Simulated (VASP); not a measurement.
Write the native input for VASP 6.6.1 that does the following.

* Task: single point
* Functional: PBE
* Potentials or basis: VASP PAW PBE potentials, release 64 (Nb_sv, Si, O)
* Cutoff: 600 eV
* k mesh: 4 × 4 × 4
* Occupations: gaussian, width 0.15 eV
* Spin: no spin polarisation
* Dipole correction: no
* Further INCAR settings: ALGO = Normal; EDIFF = 1e-06; NBANDS = 33

The structure of Nb2SiO3 lies in POSCAR:

```
Nb2SiO3
1.0
    3.6294409887      0.0000000000      0.0000000000
    0.0000000000      1.3862534626      6.8420297369
    0.0000000000     -1.3862534626      6.8420297369
Nb Si O
2 1 3
Direct
    0.0000000000      0.0679752548      0.0679752548
    0.5000000000      0.9081395356      0.9081395356
    0.0000000000      0.7394819783      0.7394819783
    0.5000000000      0.2916344675      0.2916344675
    0.0000000000      0.4395080905      0.4395080905
    0.5000000000      0.5530434133      0.5530434133
```

The cell was built from a structure type or drawn by symmetry, and may not be a known phase.

One way to write it, as run:

INCAR

```
PREC = Accurate ; ENCUT = 600
EDIFF = 1E-6 ; ISMEAR = 0
SIGMA = 0.15 ; LREAL = F
LASPH = T ; NELM = 120
ALGO = Normal ; ISIF = 2
LWAVE = F ; LCHARG = T
GGA = PE ; LELF = T
LVHAR = T ; NBANDS = 33
GGA_COMPAT = F
```

KPOINTS

```
regular mesh
0
Gamma
  4 4 4
```

Potentials or basis: VASP PAW PBE potentials, release 64 (Nb_sv, Si, O).

Command:

```console
$ cat potpaw_PBE.64/Nb_sv/POTCAR potpaw_PBE.64/Si/POTCAR potpaw_PBE.64/O/POTCAR > POTCAR
$ mpirun -np 1 vasp_std > vasp.out
```

It gave:

| Quantity | Value |
| --- | --- |
| Pressure | -0.4 GPa |
| Largest force | 0.042 eV/Å |
| Band gap on the k mesh | zero (bands 24 and 25 overlap by 0.96 eV) |

Caveat: the k points lie up to 0.58 Å⁻¹ apart, too coarse for converged energies and pressures of a metal.

Wall time 3 min on 1 thread of Intel Xeon 8259CL, with other jobs on the host, peak memory 0.32 GiB.
